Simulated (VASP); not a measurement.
# Na (Fd-3m) in VASP: a series of runs

Runs on Na. Level: PBE. Tasks: single point.

Everything below comes from runs of VASP 6.6.1. Logs are shortened: lines on timing, memory, paths and dates and some standing lists are left out, and cuts for length are marked.

## Step 1: The cell of the first run

Symmetry: Fd-3m, No. 227, cubic system. The conventional cell has a = 7.728 Å, b = 7.728 Å, c = 7.728 Å, α = 90.00°, β = 90.00°, γ = 90.00°. Na (site symmetry -43m) has 4 Na at 3.35 Å within 4.4 Å.

This isn't the form of Na at room conditions, which is bcc.

## Step 2: Single point, PBE (57.70 Å³/atom)

Contents of INCAR:

```
PREC     = Accurate       # precision mode
ENCUT    = 500            # plane-wave cutoff, eV
EDIFF    = 1E-6           # SCF threshold, eV
ISMEAR   = -1             # smearing method
SIGMA    = 0.03           # smearing width, eV
LREAL    = False          # projectors in reciprocal space
LASPH    = True           # aspherical terms in the spheres
NELM     = 120            # most SCF steps
ALGO     = Normal         # electronic algorithm
ISIF     = 2              # what is computed and relaxed
LWAVE    = False          # write WAVECAR
LCHARG   = False          # write CHGCAR
GGA      = PE             # functional
NBANDS   = 14             # bands
GGA_COMPAT= False
```

Contents of KPOINTS:

```
regular mesh
0
Gamma
  10 10 10
```

Contents of POSCAR:

```
Na
1.0
    0.0000000000      3.8641479691      3.8641479691
    3.8641479691      0.0000000000      3.8641479691
    3.8641479691      3.8641479691      0.0000000000
Na
2
Direct
    0.0000000000      0.0000000000      0.0000000000
    0.2500000000      0.2500000000      0.2500000000
```

Potentials or basis: VASP PAW PBE potentials, release 64 (Na_pv).

Command:

```bash
$ cat potpaw_PBE.64/Na_pv/POTCAR > POTCAR
$ mpirun -np 1 vasp_std > vasp.out
```

OUTCAR:

```text
PREC = Accurate
   ENCUT = 500
   EDIFF = 1E-6
   ISMEAR = -1
   LREAL = False
   LASPH = True
   NELM = 120
   ISIF = 2
   GGA = PE

 ion  position               nearest neighbor table
   1  0.000  0.000  0.000-
   2  0.250  0.250  0.250-

  LATTYP: Found a face centered cubic cell.
 ALAT       =     7.7282959382

  Lattice vectors:

 A1 = (   0.0000000000,   3.8641479691,   3.8641479691)
 A2 = (   3.8641479691,   0.0000000000,   3.8641479691)
 A3 = (   3.8641479691,   3.8641479691,   0.0000000000)

Analysis of symmetry for initial positions (statically):
=====================================================================
 Subroutine PRICEL returns:
 Original cell was already a primitive cell.

 Routine SETGRP: Setting up the symmetry group for a
 face centered cubic supercell.

 Subroutine GETGRP returns: Found 48 space group operations
 (whereof 24 operations were pure point group operations)
 out of a pool of 48 trial point group operations.

The static configuration has the point symmetry T_d .
 The point group associated with its full space group is O_h .

Analysis of symmetry for dynamics (positions and initial velocities):
=====================================================================
 Subroutine PRICEL returns:
 Original cell was already a primitive cell.

 Routine SETGRP: Setting up the symmetry group for a
 face centered cubic supercell.

 Subroutine GETGRP returns: Found 48 space group operations
 (whereof 24 operations were pure point group operations)
 out of a pool of 48 trial point group operations.

The dynamic configuration has the point symmetry T_d .
 The point group associated with its full space group is O_h .

 Subroutine INISYM returns: Found 48 space group operations
 (whereof 24 operations are pure point group operations),
 and found     1 'primitive' translations

----------------------------------------------------------------------------------------

                                     Primitive cell

  volume of cell :     115.3961

  direct lattice vectors                    reciprocal lattice vectors
     0.000000000  3.864147969  3.864147969    -0.129394631  0.129394631  0.129394631
     3.864147969  0.000000000  3.864147969     0.129394631 -0.129394631  0.129394631
     3.864147969  3.864147969  0.000000000     0.129394631  0.129394631 -0.129394631

  length of vectors
     5.464730465  5.464730465  5.464730465     0.224118075  0.224118075  0.224118075

  position of ions in fractional coordinates (direct lattice)
     0.000000000  0.000000000  0.000000000
     0.250000000  0.250000000  0.250000000

  ion indices of the primitive-cell ions
   primitive index   ion index
                 1           1
                 2           2

----------------------------------------------------------------------------------------

 KPOINTS: regular mesh

Automatic generation of k-mesh.
 Grid dimensions read from file:
 generate k-points for:   10   10   10

 Generating k-lattice:

  Cartesian coordinates                     Fractional coordinates (reciprocal lattice)
    -0.012939463  0.012939463  0.012939463     0.100000000  0.000000000  0.000000000
     0.012939463 -0.012939463  0.012939463     0.000000000  0.100000000  0.000000000
     0.012939463  0.012939463 -0.012939463     0.000000000  0.000000000  0.100000000

  Length of vectors
     0.022411807  0.022411807  0.022411807

  Shift w.r.t. Gamma in fractional coordinates (k-lattice)
     0.000000000  0.000000000  0.000000000

 Subroutine IBZKPT returns following result:
 ===========================================

 Found     47 irreducible k-points:

 Following reciprocal coordinates:
            Coordinates               Weight
  0.000000  0.000000  0.000000      1.000000
  0.100000  0.000000  0.000000      8.000000
  0.200000  0.000000  0.000000      8.000000
  0.300000  0.000000  0.000000      8.000000
  0.400000  0.000000  0.000000      8.000000
  0.500000  0.000000  0.000000      4.000000
[... 16 lines left out ...]
  0.300000  0.300000  0.000000      6.000000
  0.400000  0.300000  0.000000     24.000000
 [... further k-points ...]
   k-points           NKPTS =     47   k-points in BZ     NKDIM =     47   number of bands    NBANDS=     14
   number of dos      NEDOS =    301   number of ions     NIONS =      2
   total plane-waves  NPLWV =  64000
   dimension x,y,z NGX =    40 NGY =   40 NGZ =   40
   dimension x,y,z NGXF=    80 NGYF=   80 NGZF=   80
   ions per type =               2
   NGX,Y,Z   is equivalent  to a cutoff of  12.17, 12.17, 12.17 a.u.
   NGXF,Y,Z  is equivalent  to a cutoff of  24.34, 24.34, 24.34 a.u.
 SYSTEM =  unknown system
   PREC   = accura    normal or accurate (medium, high low for compatibility)
   ISTART =      0    job   : 0-new  1-cont  2-samecut
   ICHARG =      2    charge: 1-file 2-atom 10-const
   ISPIN  =      1    spin polarized calculation?
   LNONCOLLINEAR =      F non collinear calculations
   LSORBIT =      F    spin-orbit coupling
   LASPH  =      T    aspherical Exc in radial PAW
   ENCUT  =  500.0 eV  36.75 Ry    6.06 a.u.   9.96  9.96  9.96*2*pi/ulx,y,z
   NELM   =    120;   NELMIN=  2; NELMDL= -5     # of ELM steps
   EDIFF  = 0.1E-05   stopping-criterion for ELM
   LREAL  =      F    real-space projection
   EDIFFG = 0.1E-04   stopping-criterion for IOM
   NSW    =      0    number of steps for IOM
   IBRION =     -1    ionic relax: 0-MD 1-quasi-New 2-CG
   NFREE  =      0    steps in history (QN), initial steepest desc. (CG)
   ISIF   =      2    stress and relaxation
   ISYM   =      2    0-nonsym 1-usesym 2-fastsym
   POTIM  = 0.5000    time-step for ionic-motion
   TEBEG  =    0.0;   TEEND  =   0.0 temperature during run
   PSTRESS=    0.0 pullay stress
   NELECT =      14.0000    total number of electrons
   NUPDOWN=      -1.0000    fix difference up-down
   EMIN   =  10.00;   EMAX   =-10.00  energy-range for DOS
   EFERMI =   0.00;   METHOD = LEGACY
   ISMEAR =    -1;   SIGMA  =   0.03  broadening in eV -4-tet -1-fermi 0-gaus
   EFERMI_NEDOS =   21; number of points for ismear=-14 and -15
   IALGO  =     38    algorithm
   IMIX   =      4    mixing-type and parameters
     AMIX     =   0.40;   BMIX     =  1.00
     AMIX_MAG =   1.60;   BMIX_MAG =  1.00
  volume/ion in A,a.u.               =      57.70       389.37
  Fermi-wavevector in a.u.,A,eV,Ry     =   0.810439  1.531508  8.936465  0.656812
  Thomas-Fermi vector in A             =   1.919615
   LORBIT       =      0    0 simple, 1 ext, 2 COOP (PROOUT), +10 PAW based schemes
   GGA     = PE    functional components
   LHFCALC =     F    Hartree Fock is set to
   AEXX    =    0.0000 exact exchange contribution
   IVDW    =     0    specifies the selected vdW correction
   LEPSILON=     F    determine dielectric tensor
   LRPA    =     F    only Hartree local field effects (RPA)
 non-spin polarized calculation
  energy-cutoff  :      500.00
  volume of cell :      115.40
 maximum number of plane-waves:      2954
   NGX = 19   NGY = 19   NGZ = 19

 number of electron      13.9999993 magnetization

 Free energy of the ion-electron system (eV)
  ---------------------------------------------------
  ext. energy  EPLUGINS =         0.00000000
  ---------------------------------------------------
  free energy    TOTEN  =        -1.94663357 eV

  energy without entropy =       -1.94379573  energy(sigma->0) =       -1.94521465

 E-fermi :  -0.7335     XC(G=0):  -5.3605

 val. band max:       -0.7461514216   @ k =  -0.3000   0.4000   0.2000
 cond. band min:      -0.6904729911   @ k =   0.5000   0.5000   0.0000
 fundamental gap:      0.0556784305
 Fermi energy:        -0.7335022309

 k-point     1 :       0.0000    0.0000    0.0000
  band No.  band energies     occupation
      1     -26.1439      2.00000
      2     -26.1439      2.00000
      3     -26.1439      2.00000
      4     -26.1156      2.00000
      5     -26.1156      2.00000
      6     -26.1156      2.00000
      7      -3.1708      2.00000
      8       3.6857      0.00000
      9       3.6857      0.00000
     10       3.6857      0.00000
     11       4.0263      0.00000
     12       4.0263      0.00000
     13       4.0263      0.00000
     14       5.5920      0.00000

 k-point     2 :       0.1000    0.0000    0.0000
  band No.  band energies     occupation
      1     -26.1442      2.00000
      2     -26.1442      2.00000
      3     -26.1438      2.00000
      4     -26.1157      2.00000
      5     -26.1153      2.00000
      6     -26.1153      2.00000
      7      -3.0948      2.00000
      8       2.7541      0.00000
      9       3.4329      0.00000
     10       3.4329      0.00000
     11       4.2873      0.00000
     12       4.3691      0.00000
     13       4.3691      0.00000
     14       5.6555      0.00000

 k-point     3 :       0.2000    0.0000    0.0000
  band No.  band energies     occupation
      1     -26.1449      2.00000
      2     -26.1449      2.00000
      3     -26.1435      2.00000
      4     -26.1162      2.00000
      5     -26.1146      2.00000
      6     -26.1146      2.00000
      7      -2.8677      2.00000
      8       1.6033      0.00000
      9       3.1770      0.00000
     10       3.1771      0.00000
     11       4.1805      0.00000
     12       4.5929      0.00000
     13       4.5929      0.00000
     14       5.4391      0.00000
[... 324 lines left out ...]
 k-point    23 :       0.3000    0.3000    0.0000
  band No.  band energies     occupation
      1     -26.1478      2.00000
      2     -26.1478      2.00000
      3     -26.1383      2.00000
      4     -26.1216      2.00000
      5     -26.1118      2.00000
      6     -26.1118      2.00000
      7      -2.2644      2.00000
      8       1.4950      0.00000
      9       1.9562      0.00000
     10       1.9562      0.00000
     11       2.5832      0.00000
     12       2.7668      0.00000
     13       6.8423      0.00000
     14       6.8427      0.00000

 k-point    24 :       0.4000    0.3000    0.0000
  band No.  band energies     occupation
      1     -26.1487      2.00000
      2     -26.1485      2.00000
      3     -26.1365      2.00000
      4     -26.1235      2.00000
      5     -26.1112      2.00000
      6     -26.1110      2.00000
      7      -1.8925      2.00000
      8       0.8521      0.00000
      9       1.2900      0.00000
     10       1.8417      0.00000
     11       2.5198      0.00000
     12       3.1777      0.00000
     13       6.5319      0.00000
     14       6.9706      0.00000

 [... further k-points ...]

------------------------ aborting loop because EDIFF is reached ----------------------------------------

  FORCE on cell =-STRESS in cart. coord.  units (eV):
  Direction    XX          YY          ZZ          XY          YZ          ZX
  --------------------------------------------------------------------------------------
  -------------------------------------------------------------------------------------
  Total       -0.1142067     -0.1142067     -0.1142067     -0.0000000      0.0000000      0.0000000
  in kB       -1.5856628     -1.5856628     -1.5856628     -0.0000000      0.0000000      0.0000000
  external PRESSURE =      -1.5856628 kB  Pullay stress =       0.0000000 kB

 VOLUME and BASIS-vectors are now :
 -----------------------------------------------------------------------------
  energy-cutoff  :      500.00
  volume of cell :      115.40
      direct lattice vectors                 reciprocal lattice vectors
     0.000000000  3.864147969  3.864147969    -0.129394631  0.129394631  0.129394631
     3.864147969  0.000000000  3.864147969     0.129394631 -0.129394631  0.129394631
     3.864147969  3.864147969  0.000000000     0.129394631  0.129394631 -0.129394631

 POSITION                                       TOTAL-FORCE (eV/Angst)
 -----------------------------------------------------------------------------------
      0.00000      0.00000      0.00000        -0.000000     -0.000000     -0.000000
      1.93207      1.93207      1.93207         0.000000      0.000000      0.000000
 -----------------------------------------------------------------------------------
    total drift:                               -0.000000     -0.000000      0.000000

  FREE ENERGIE OF THE ION-ELECTRON SYSTEM (eV)
  ---------------------------------------------------
  free  energy   TOTEN  =        -1.9466335670 eV

  energy  without entropy=       -1.9437957305  energy(sigma->0) =       -1.94521465
```

Wall time 54 s (1 thread of AMD EPYC (Zen 4), shared host); peak memory 0.22 GiB.

Results:

```
Free energy            : -1.9466 eV
Pressure               : -0.2 GPa
Band gap on the k mesh : zero (bands 7 and 8 overlap by 0.57 eV)
```

Levels at points of the mesh, in eV from the Fermi level:
| k point | band 5 | band 6 | band 7 | band 8 | band 9 | band 10 |
| --- | --- | --- | --- | --- | --- | --- |
| (0.00, 0.00, 0.00) | -25.38 | -25.38 | -2.44 | 4.42 | 4.42 | 4.42 |
| (0.50, 0.00, 0.00) | -25.38 | -25.38 | -0.80 | -0.25 | 3.70 | 3.70 |
| (0.50, 0.50, 0.00) | -25.38 | -25.38 | 0.04 | 0.04 | 2.33 | 2.33 |

## Step 3: Single point, PBE (53.34 Å³/atom)

This run uses another cell than the first one, of 53.34 Å³/atom.

Contents of INCAR:

```
  PREC = Accurate
  ENCUT = 500
  EDIFF = 1E-6
  ISMEAR = -1
  SIGMA = 0.03
  LREAL = False
  LASPH = True
  NELM = 120
  ALGO = Normal
  ISIF = 2
  LWAVE = False
  LCHARG = False
  GGA = PE
  NBANDS = 14
  GGA_COMPAT = False
```

KPOINTS is that of step 2.

Contents of POSCAR:

```
Na
1.0
    0.0000000000      3.7643831308      3.7643831308
    3.7643831308      0.0000000000      3.7643831308
    3.7643831308      3.7643831308      0.0000000000
Na
2
Direct
    0.0000000000      0.0000000000      0.0000000000
    0.2500000000      0.2500000000      0.2500000000
```

Potentials or basis: VASP PAW PBE potentials, release 64 (Na_pv).

Command:

```bash
$ cat potpaw_PBE.64/Na_pv/POTCAR > POTCAR
$ mpirun -np 1 vasp_std > vasp.out
```

OUTCAR:

```text
PREC = Accurate
   ENCUT = 500
   EDIFF = 1E-6
   ISMEAR = -1
   LREAL = False
   LASPH = True
   NELM = 120
   ISIF = 2
   GGA = PE

 ion  position               nearest neighbor table
   1  0.000  0.000  0.000-
   2  0.250  0.250  0.250-

  LATTYP: Found a face centered cubic cell.
 ALAT       =     7.5287662616

  Lattice vectors:

 A1 = (   0.0000000000,   3.7643831308,   3.7643831308)
 A2 = (   3.7643831308,   0.0000000000,   3.7643831308)
 A3 = (   3.7643831308,   3.7643831308,   0.0000000000)

Analysis of symmetry for initial positions (statically):
=====================================================================
 Subroutine PRICEL returns:
 Original cell was already a primitive cell.

 Routine SETGRP: Setting up the symmetry group for a
 face centered cubic supercell.

 Subroutine GETGRP returns: Found 48 space group operations
 (whereof 24 operations were pure point group operations)
 out of a pool of 48 trial point group operations.

[... 173 lines left out ...]
      2     -25.9811      2.00000
      3     -25.9811      2.00000
      4     -25.9451      2.00000
      5     -25.9451      2.00000
      6     -25.9451      2.00000
      7      -3.1468      2.00000
      8       4.0775      0.00000
      9       4.0775      0.00000
     10       4.0775      0.00000
     11       4.3961      0.00000
     12       4.3961      0.00000
     13       4.3961      0.00000
     14       6.1139      0.00000
[... 377 lines left out ...]
      1     -25.9874      2.00000
      2     -25.9871      2.00000
      3     -25.9717      2.00000
      4     -25.9551      2.00000
      5     -25.9393      2.00000
      6     -25.9391      2.00000
      7      -1.7921      2.00000
      8       1.1338      0.00000
      9       1.5167      0.00000
     10       2.1200      0.00000
     11       2.7975      0.00000
     12       3.5038      0.00000
     13       7.0189      0.00000
     14       7.5384      0.00000

 [... further k-points ...]

------------------------ aborting loop because EDIFF is reached ----------------------------------------

  FORCE on cell =-STRESS in cart. coord.  units (eV):
  Direction    XX          YY          ZZ          XY          YZ          ZX
  --------------------------------------------------------------------------------------
  -------------------------------------------------------------------------------------
  Total        0.0352732      0.0352732      0.0352732     -0.0000000     -0.0000000      0.0000000
  in kB        0.5297169      0.5297169      0.5297169     -0.0000000     -0.0000000      0.0000000
  external PRESSURE =       0.5297169 kB  Pullay stress =       0.0000000 kB

 VOLUME and BASIS-vectors are now :
 -----------------------------------------------------------------------------
  energy-cutoff  :      500.00
  volume of cell :      106.69
      direct lattice vectors                 reciprocal lattice vectors
     0.000000000  3.764383131  3.764383131    -0.132823887  0.132823887  0.132823887
     3.764383131  0.000000000  3.764383131     0.132823887 -0.132823887  0.132823887
     3.764383131  3.764383131  0.000000000     0.132823887  0.132823887 -0.132823887

 POSITION                                       TOTAL-FORCE (eV/Angst)
 -----------------------------------------------------------------------------------
      0.00000      0.00000      0.00000         0.000000      0.000000      0.000000
      1.88219      1.88219      1.88219        -0.000000     -0.000000     -0.000000
 -----------------------------------------------------------------------------------
    total drift:                               -0.000000     -0.000000      0.000000

  FREE ENERGIE OF THE ION-ELECTRON SYSTEM (eV)
  ---------------------------------------------------
  free  energy   TOTEN  =        -1.9494085803 eV

  energy  without entropy=       -1.9467427599  energy(sigma->0) =       -1.94807567
```

OSZICAR:

```text
N       E                     dE             d eps       ncg     rms          rms(c)
DAV:   1     0.920260538717E+02    0.92026E+02   -0.71747E+03  1372   0.815E+02
DAV:   2     0.169458419878E+01   -0.90331E+02   -0.89673E+02  1334   0.251E+02
DAV:   3    -0.189456619242E+01   -0.35892E+01   -0.35861E+01  1712   0.604E+01
DAV:   4    -0.195071685487E+01   -0.56151E-01   -0.56149E-01  1460   0.790E+00
DAV:   5    -0.195217236087E+01   -0.14555E-02   -0.14555E-02  1682   0.134E+00    0.181E-01
DAV:   6    -0.195058917384E+01    0.15832E-02   -0.11248E-03  1666   0.351E-01    0.119E-01
DAV:   7    -0.194941108294E+01    0.11781E-02   -0.20878E-03  1766   0.356E-01    0.198E-02
DAV:   8    -0.194940913861E+01    0.19443E-05   -0.21066E-04  1676   0.203E-01    0.612E-03
DAV:   9    -0.194940858034E+01    0.55827E-06   -0.76193E-06  1732   0.428E-02
   1 F= -.19494086E+01 E0= -.19480757E+01  d E =-.266582E-02
```

stdout:

```text
POSCAR found type information on POSCAR Na
 POSCAR found :  1 types and       2 ions
 scaLAPACK will be used
 LDA part: xc-table for (Slater+PW92), standard interpolation
 POSCAR, INCAR and KPOINTS ok, starting setup
 FFT: planning ... GRIDC
 FFT: planning ... GRID_SOFT
 FFT: planning ... GRID
 WAVECAR not read
 entering main loop
```

Run time: 32 s. Hardware: 1 thread of Intel Xeon 8481C, shared host; peak memory 0.24 GiB.

Results:

```
Free energy            : -1.9494 eV
Pressure               : 0.1 GPa
Band gap on the k mesh : zero (bands 7 and 8 overlap by 0.68 eV)
```

Levels at points of the mesh, in eV from the Fermi level:
```csv
k point,band 3,band 4,band 5,band 6,band 7,band 8,band 9,band 10,band 11,band 12
"(0.00, 0.00, 0.00)",-25.42,-25.39,-25.39,-25.39,-2.59,4.64,4.64,4.64,4.95,4.95
"(0.50, 0.00, 0.00)",-25.42,-25.39,-25.38,-25.38,-0.83,-0.32,3.90,3.90,4.64,4.64
"(0.50, 0.50, 0.00)",-25.41,-25.41,-25.38,-25.38,0.04,0.04,2.42,2.42,3.05,3.05
```

The gap in the log of VASP goes by the Fermi energy; the results here count the filled bands.